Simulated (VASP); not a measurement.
Runs of VASP 6.6.1 on CdSe. The structure is that of space group P6_3mc (No. 186), or close to it. The cells are those of the table. 

| cell | gap on the mesh (eV) | pressure (GPa) | largest force (eV/Å) |
| --- | --- | --- | --- |
| a = 4.371, b = 4.371, c = 7.135 Å, angles 90.0, 90.0, 120.0°, 4 atoms | 0.59 | (b) | 0.24 |
| a = 4.227, b = 4.227, c = 6.901 Å, angles 90.0, 90.0, 120.0°, 4 atoms | 0.81 | 6.8 | 0.35 |
| a = 4.439, b = 4.439, c = 7.247 Å, angles 90.0, 90.0, 120.0°, 4 atoms | (a) | -1.3 | 0.20 |
| a = 4.264, b = 4.264, c = 6.961 Å, angles 90.0, 90.0, 120.0°, 4 atoms | 0.76 | 4.9 | 0.32 |
| a = 4.405, b = 4.405, c = 7.191 Å, angles 90.0, 90.0, 120.0°, 4 atoms | 0.54 | -0.3 | 0.22 |

Alike in all rows: task single point; level PBE; potentials or basis VASP PAW PBE potentials, release 64 (Cd, Se); no spin polarisation; k mesh 6 × 6 × 4; cutoff (eV) 500; smearing gaussian 0.01 eV.

**Question.** Fill in the values left out.

**Answer.** (a) 0.48; (b) 0.7.

Caveats: semilocal functionals underestimate gaps, and a narrow one can read as zero (at least some runs); the cell stands under pressure (at least some runs).

A k mesh can miss the band edges, and the runs leave out spin-orbit coupling on Cd, Se.

Run times: 5 timed runs behind this (PBE single point; inputs of 4 atoms) needed 46 to 80 s of wall time each (median 52 s), on one MPI rank of Intel Xeon (Emerald Rapids) or Intel Xeon 8481C. Launch command: `mpirun -np 1 vasp_std > vasp.out`. The hosts were shared with other jobs, which can slow a run.
